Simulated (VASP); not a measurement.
# AgCl in VASP: further runs, part 4 of 4

VASP 6.6.1. The steps go on from the part before.

## 6. Electric field gradients, LDA (equal xy, yz and zx shear strains of +1 %)

The input, INCAR:

```
PREC     = Accurate       # precision mode
ENCUT    = 400            # plane-wave cutoff, eV
EDIFF    = 1E-8           # SCF threshold, eV
ISMEAR   = -1             # smearing method
SIGMA    = 0.02           # smearing width, eV
LREAL    = F              # projectors in reciprocal space
LASPH    = T              # aspherical terms in the spheres
NELM     = 120            # most SCF steps
ALGO     = Normal         # electronic algorithm
ISIF     = 2              # what is computed and relaxed
LWAVE    = F              # write WAVECAR
LCHARG   = F              # write CHGCAR
LEFG     = T            
NBANDS   = 16             # bands
GGA_COMPAT= F
```

The input, KPOINTS:

```
Automatic mesh
0
Gamma
  8 8 8
```

The input, POSCAR:

```
AgCl
1.0
    0.0277315000      2.7870157500      2.7870157500
    2.7870157500      0.0277315000      2.7870157500
    2.7870157500      2.7870157500      0.0277315000
Ag Cl
1 1
Direct
    0.5000000000      0.5000000000      0.5000000000
    0.0000000000      0.0000000000      0.0000000000
```

Potentials or basis: VASP PAW LDA potentials, release 64 (Ag, Cl).

Launch:

```sh
$ cat potpaw_LDA.64/Ag/POTCAR potpaw_LDA.64/Cl/POTCAR > POTCAR
$ mpirun -np 1 vasp_std > vasp.out
```

OUTCAR:

```text
PREC = Accurate
   ENCUT = 400
   EDIFF = 1E-8
   ISMEAR = -1
   LREAL = F
   LASPH = T
   NELM = 120
   ISIF = 2

 ion  position               nearest neighbor table
   1  0.500  0.500  0.500-   2 2.77   2 2.77   2 2.77   2 2.77   2 2.77   2 2.77
   2  0.000  0.000  0.000-   1 2.77   1 2.77   1 2.77   1 2.77   1 2.77   1 2.77

  LATTYP: Found a trigonal (rhomboedric) cell.
 ALAT       =     3.9415330289
 COS(alpha) =     0.5099250056

  Lattice vectors:

 A1 = (   0.0277315000,   2.7870157500,   2.7870157500)
 A2 = (   2.7870157500,   0.0277315000,   2.7870157500)
 A3 = (   2.7870157500,   2.7870157500,   0.0277315000)

Analysis of symmetry for initial positions (statically):
=====================================================================
 Subroutine PRICEL returns:
 Original cell was already a primitive cell.

 Routine SETGRP: Setting up the symmetry group for a
 trigonal (rhombohedral) supercell.

 Subroutine GETGRP returns: Found 12 space group operations
 (whereof 12 operations were pure point group operations)
 out of a pool of 12 trial point group operations.

The static configuration has the point symmetry D_3d.

Analysis of symmetry for dynamics (positions and initial velocities):
=====================================================================
 Subroutine PRICEL returns:
 Original cell was already a primitive cell.

 Routine SETGRP: Setting up the symmetry group for a
 trigonal (rhombohedral) supercell.

 Subroutine GETGRP returns: Found 12 space group operations
 (whereof 12 operations were pure point group operations)
 out of a pool of 12 trial point group operations.

The dynamic configuration has the point symmetry D_3d.
[... 151 lines left out ...]
 fundamental gap:      0.6265143299
 Fermi energy:         3.9251153520

 k-point     1 :       0.0000    0.0000    0.0000
  band No.  band energies     occupation
      1     -11.4682      2.00000
      2       1.0414      2.00000
      3       1.0637      2.00000
      4       1.0637      2.00000
      5       1.0981      2.00000
      6       1.0981      2.00000
[... 433 lines left out ...]
      3      -0.3971      2.00000
      4      -0.0866      2.00000
      5       1.2635      2.00000
      6       1.3391      2.00000
[... 8 lines left out ...]
     15      17.0822      0.00000
     16      17.1491      0.00000

 [... further k-points ...]
[... 5 lines left out ...]
  --------------------------------------------------------------------------------------
  -------------------------------------------------------------------------------------
  Total       -1.5363406     -1.5363406     -1.5363406     -0.0221697     -0.0221697     -0.0221697
  in kB      -57.7139081    -57.7139081    -57.7139081     -0.8328232     -0.8328232     -0.8328232
  external PRESSURE =     -57.7139081 kB  Pullay stress =       0.0000000 kB

 VOLUME and BASIS-vectors are now :
 -----------------------------------------------------------------------------
  energy-cutoff  :      400.00
  volume of cell :       42.65
      direct lattice vectors                 reciprocal lattice vectors
     0.027731500  2.787015750  2.787015750    -0.182103474  0.180309351  0.180309351
     2.787015750  0.027731500  2.787015750     0.180309351 -0.182103474  0.180309351
     2.787015750  2.787015750  0.027731500     0.180309351  0.180309351 -0.182103474

 POSITION                                       TOTAL-FORCE (eV/Angst)
 -----------------------------------------------------------------------------------
      2.80088      2.80088      2.80088        -0.000000      0.000000     -0.000000
      0.00000      0.00000      0.00000         0.000000     -0.000000      0.000000
 -----------------------------------------------------------------------------------
    total drift:                                0.000000      0.000000      0.000000

  FREE ENERGIE OF THE ION-ELECTRON SYSTEM (eV)
  ---------------------------------------------------
  free  energy   TOTEN  =        -6.7115233906 eV

  energy  without entropy=       -6.7115233895  energy(sigma->0) =       -6.71152339

 Electric field gradients (V/A^2)
---------------------------------------------------------------------
 ion       V_xx      V_yy      V_zz      V_xy      V_xz      V_yz
---------------------------------------------------------------------
   1      -0.000    -0.000    -0.000    -1.111    -1.111    -1.111
   2       0.000    -0.000    -0.000     2.318     2.318     2.318
---------------------------------------------------------------------

 Electric field gradients after diagonalization (V/A^2)
 (convention: |V_zz| > |V_xx| > |V_yy|)
----------------------------------------------------------------------
 ion       V_xx      V_yy      V_zz     asymmetry (V_yy - V_xx)/ V_zz
----------------------------------------------------------------------
   1       1.111     1.111    -2.222       0.000
   2      -2.318    -2.318     4.635       0.000
----------------------------------------------------------------------

           NMR quadrupolar parameters

 Cq : quadrupolar parameter    Cq=e*Q*V_zz/h
 eta: asymmetry parameters     (V_yy - V_xx)/ V_zz
 Q  : nuclear electric quadrupole moment in mb (millibarn)
----------------------------------------------------------------------
 ion       Cq(MHz)       eta       Q (mb)
----------------------------------------------------------------------
   1      -0.005       0.000       1.000
   2       0.011       0.000       1.000
----------------------------------------------------------------------
```

OSZICAR:

```text
N       E                     dE             d eps       ncg     rms          rms(c)
DAV:   1     0.752085245021E+02    0.75209E+02   -0.72695E+03  2096   0.817E+02
DAV:   2    -0.457315430061E+01   -0.79782E+02   -0.73228E+02  2608   0.189E+02
DAV:   3    -0.686414607258E+01   -0.22910E+01   -0.22862E+01  2472   0.333E+01
DAV:   4    -0.687502673368E+01   -0.10881E-01   -0.10880E-01  2736   0.265E+00
DAV:   5    -0.687514476982E+01   -0.11804E-03   -0.11803E-03  2472   0.267E-01    0.633E+00
DAV:   6    -0.672089353906E+01    0.15425E+00   -0.24370E-01  2760   0.663E+00    0.420E+00
DAV:   7    -0.671435656486E+01    0.65370E-02   -0.61881E-02  2608   0.165E+00    0.192E+00
DAV:   8    -0.671161595330E+01    0.27406E-02   -0.41847E-03  2344   0.575E-01    0.250E-01
DAV:   9    -0.671151420633E+01    0.10175E-03   -0.25116E-04  2816   0.231E-01    0.438E-02
DAV:  10    -0.671152338042E+01   -0.91741E-05   -0.26822E-05  2432   0.437E-02    0.132E-02
DAV:  11    -0.671152339317E+01   -0.12752E-07   -0.25209E-07  2752   0.381E-03    0.185E-03
DAV:  12    -0.671152339055E+01    0.26150E-08   -0.74956E-08  2480   0.208E-03
   1 F= -.67115234E+01 E0= -.67115234E+01  d E =-.109414E-08
```

It took 24 s on 1 thread of Intel Xeon Platinum 8259CL at 2.50GHz (Skylake/Cascade Lake), shared host; peak memory 0.15 GiB.

What came out:

| Quantity | Value |
| --- | --- |
| Free energy | -6.7115 eV |
| Pressure | -5.8 GPa |
| Band gap on the k mesh | 0.63 eV (least direct gap 2.92 eV) |
| Largest electric field gradient by atom | Ag -2.2; Cl +4.6 V/Å² |

Electric field gradients, principal values (V/Å²):
```csv
atom,least,middle,greatest (by size)
1 Ag,1.111,1.111,-2.222
2 Cl,-2.318,-2.318,4.635
```

Caveat: the cell differs from its parent crystal (equal xy, yz and zx shear strains of +1 %); the cell stands under tension; semilocal functionals underestimate gaps, and a narrow one can read as zero; without QUAD_EFG the Cq values of the log hold for a quadrupole moment of 1 mb, not for the nuclei. A k mesh can miss the band edges.

## 7. Electric field gradients, LDA (equal xy, yz and zx shear strains of +3 %)

The input, INCAR:

```
PREC = Accurate
ENCUT = 400
EDIFF = 1E-8
ISMEAR = -1
SIGMA = 0.02
LREAL = F
LASPH = T
NELM = 120
ALGO = Normal
ISIF = 2
LWAVE = F
LCHARG = F
GGA = CA
LEFG = T
NBANDS = 16
GGA_COMPAT = F
```

KPOINTS is that of step 6.

The input, POSCAR:

```
AgCl
1.0
    0.0831945000      2.8147472500      2.8147472500
    2.8147472500      0.0831945000      2.8147472500
    2.8147472500      2.8147472500      0.0831945000
Ag Cl
1 1
Direct
    0.5000000000      0.5000000000      0.5000000000
    0.0000000000      0.0000000000      0.0000000000
```

Potentials or basis: VASP PAW LDA potentials, release 64 (Ag, Cl).

Launch:

```sh
$ cat potpaw_LDA.64/Ag/POTCAR potpaw_LDA.64/Cl/POTCAR > POTCAR
$ mpirun -np 1 vasp_std > vasp.out
```

OUTCAR:

```text
PREC = Accurate
   ENCUT = 400
   EDIFF = 1E-8
   ISMEAR = -1
   LREAL = F
   LASPH = T
   NELM = 120
   ISIF = 2
   GGA = CA

 ion  position               nearest neighbor table
   1  0.500  0.500  0.500-   2 2.77   2 2.77   2 2.77   2 2.77   2 2.77   2 2.77
   2  0.000  0.000  0.000-   1 2.77   1 2.77   1 2.77   1 2.77   1 2.77   1 2.77

  LATTYP: Found a trigonal (rhomboedric) cell.
 ALAT       =     3.9815230111
 COS(alpha) =     0.5293254421

  Lattice vectors:

 A1 = (   0.0831945000,   2.8147472500,   2.8147472500)
 A2 = (   2.8147472500,   0.0831945000,   2.8147472500)
 A3 = (   2.8147472500,   2.8147472500,   0.0831945000)

Analysis of symmetry for initial positions (statically):
=====================================================================
 Subroutine PRICEL returns:
 Original cell was already a primitive cell.

 Routine SETGRP: Setting up the symmetry group for a
 trigonal (rhombohedral) supercell.

[... 645 lines left out ...]
      direct lattice vectors                 reciprocal lattice vectors
     0.083194500  2.814747250  2.814747250    -0.185711791  0.180380352  0.180380352
     2.814747250  0.083194500  2.814747250     0.180380352 -0.185711791  0.180380352
     2.814747250  2.814747250  0.083194500     0.180380352  0.180380352 -0.185711791

 POSITION                                       TOTAL-FORCE (eV/Angst)
 -----------------------------------------------------------------------------------
      2.85634      2.85634      2.85634         0.000000      0.000000      0.000000
      0.00000      0.00000      0.00000        -0.000000     -0.000000     -0.000000
 -----------------------------------------------------------------------------------
    total drift:                                0.000000      0.000000      0.000000

  FREE ENERGIE OF THE ION-ELECTRON SYSTEM (eV)
  ---------------------------------------------------
  free  energy   TOTEN  =        -6.7097640822 eV

  energy  without entropy=       -6.7097640804  energy(sigma->0) =       -6.70976408

 Electric field gradients (V/A^2)
---------------------------------------------------------------------
 ion       V_xx      V_yy      V_zz      V_xy      V_xz      V_yz
---------------------------------------------------------------------
   1      -0.000     0.000    -0.000    -3.306    -3.306    -3.306
   2      -0.000    -0.000    -0.000     7.056     7.056     7.056
---------------------------------------------------------------------

 Electric field gradients after diagonalization (V/A^2)
 (convention: |V_zz| > |V_xx| > |V_yy|)
----------------------------------------------------------------------
 ion       V_xx      V_yy      V_zz     asymmetry (V_yy - V_xx)/ V_zz
----------------------------------------------------------------------
   1       3.306     3.306    -6.612       0.000
   2      -7.056    -7.056    14.112       0.000
----------------------------------------------------------------------

           NMR quadrupolar parameters

 Cq : quadrupolar parameter    Cq=e*Q*V_zz/h
 eta: asymmetry parameters     (V_yy - V_xx)/ V_zz
 Q  : nuclear electric quadrupole moment in mb (millibarn)
----------------------------------------------------------------------
 ion       Cq(MHz)       eta       Q (mb)
----------------------------------------------------------------------
   1      -0.016       0.000       1.000
   2       0.034       0.000       1.000
----------------------------------------------------------------------
```

stdout:

```text
POSCAR found type information on POSCAR AgCl
 POSCAR found :  2 types and       2 ions
 scaLAPACK will be used
 LDA part: xc-table for (Slater(with rela. corr.)+CA(PZ))
 , standard interpolation
 POSCAR, INCAR and KPOINTS ok, starting setup
 FFT: planning ... GRIDC
 FFT: planning ... GRID_SOFT
 FFT: planning ... GRID
 WAVECAR not read
 entering main loop
ion   1

ion   2
```

Wall time 25 s (1 thread of Intel Xeon Platinum 8259CL at 2.50GHz (Skylake/Cascade Lake), shared host); peak memory 0.15 GiB.

What came out:

```yaml
Free_energy: -6.7098 eV
Pressure: -5.8 GPa
Band_gap_on_the_k_mesh: 0.60 eV (least direct gap 2.86 eV)
Largest_electric_field_gradient_by_atom: Ag -6.6; Cl +14.1 V/Å²
```

Electric field gradients, principal values (V/Å²):
```csv
atom,least,middle,greatest (by size)
1 Ag,3.306,3.306,-6.612
2 Cl,-7.056,-7.056,14.112
```

Caveat: the cell differs from its parent crystal (equal xy, yz and zx shear strains of +3 %); the cell stands under tension; semilocal functionals underestimate gaps, and a narrow one can read as zero; without QUAD_EFG the Cq values of the log hold for a quadrupole moment of 1 mb, not for the nuclei. A k mesh can miss the band edges.

## 8. Summary

```tsv
cell	gap on the mesh (eV)	pressure (GPa)
a = 3.883, b = 3.883, c = 3.843 Å, angles 60.3, 60.3, 59.3°, 2 atoms	0.58	-4.0
a = 3.981, b = 3.981, c = 4.039 Å, angles 59.5, 59.5, 61.0°, 2 atoms	0.58	-7.6
a = 3.864 Å, angles 62.0°, 2 atoms	0.61	-5.8
a = 3.883 Å, angles 61.3°, 2 atoms	0.62	-5.8
a = 3.942 Å, angles 59.3°, 2 atoms	0.63	-5.8
a = 3.982 Å, angles 58.0°, 2 atoms	0.60	-5.8
```

Alike in all rows: task electric field gradients; level LDA; potentials or basis VASP PAW LDA potentials, release 64 (Ag, Cl); no spin polarisation; k mesh 8 × 8 × 8; cutoff (eV) 400; smearing fermi-dirac 0.02 eV.

Caveats: the cell stands under tension; semilocal functionals underestimate gaps, and a narrow one can read as zero.

Absolute energies hang on the potentials; compare differences alone.
